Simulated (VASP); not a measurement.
A run of VASP 6.6.1:

The input POSCAR:

```
Co
1.0
    2.3371579601     -1.5446826214      0.0000000000
    2.3371579601      1.5446826214      0.0000000000
    0.0000000000      0.0000000000      6.3011453754
Co
4
Direct
    0.8500000000      0.1500000000      0.1170000000
    0.6500000000      0.3500000000      0.6170000000
    0.1500000000      0.8500000000      0.8830000000
    0.3500000000      0.6500000000      0.3830000000
```

INCAR.step1

```
PREC     = Accurate       # precision mode
ENCUT    = 600            # plane-wave cutoff, eV
ISMEAR   = 0              # smearing method
SIGMA    = 0.1            # smearing width, eV
LREAL    = F              # projectors in reciprocal space
LASPH    = T              # aspherical terms in the spheres
NELM     = 150            # most SCF steps
ISPIN    = 2              # spin polarisation
MAGMOM   = 1.88 1.88 1.88 1.88 # initial moments
LMAXMIX  = 4              # l up to which the mixer works
GGA      = PE             # functional
ALGO     = Normal         # electronic algorithm
EDIFF    = 1E-4           # SCF threshold, eV
LWAVE    = T              # write WAVECAR
LCHARG   = F              # write CHGCAR
```

File INCAR.step2:

```
PREC     = Accurate       # precision mode
ENCUT    = 600            # plane-wave cutoff, eV
EDIFF    = 1E-7           # SCF threshold, eV
ISMEAR   = 0              # smearing method
SIGMA    = 0.1            # smearing width, eV
LREAL    = F              # projectors in reciprocal space
LASPH    = T              # aspherical terms in the spheres
NELM     = 150            # most SCF steps
ALGO     = Normal         # electronic algorithm
ISIF     = 3              # what is computed and relaxed
LWAVE    = F              # write WAVECAR
LCHARG   = F              # write CHGCAR
ISPIN    = 2              # spin polarisation
MAGMOM   = 1.88 1.88 1.88 1.88 # initial moments
LORBIT   = 11             # projections on sites
LMAXMIX  = 4              # l up to which the mixer works
METAGGA  = R2SCAN         # meta-GGA
LMIXTAU  = T            
IBRION   = 2              # ionic algorithm
NSW      = 90             # ionic steps
EDIFFG   = -0.04          # ionic threshold
ISTART   = 1
```

The input KPOINTS:

```
regular mesh
0
Gamma
  6 6 4
```

Potentials or basis: VASP PAW PBE potentials, release 64 (Co).

Command:

```sh
$ cat potpaw_PBE.64/Co/POTCAR > POTCAR
$ cp INCAR.step1 INCAR
$ mpirun -np 1 vasp_std > vasp.out
$ cp INCAR.step2 INCAR
$ mpirun -np 1 vasp_std > vasp.out
```

Hardware: 1 thread of Oxide Virtual Turin-like Processor (shared host).

Q: Estimate the wall time of this run.

A: Run time: 2.7 h on 1 thread of Oxide Virtual Turin-like Processor, with other jobs on the host, peak memory 0.25 GiB. Counts: k points 39, ion steps 18.
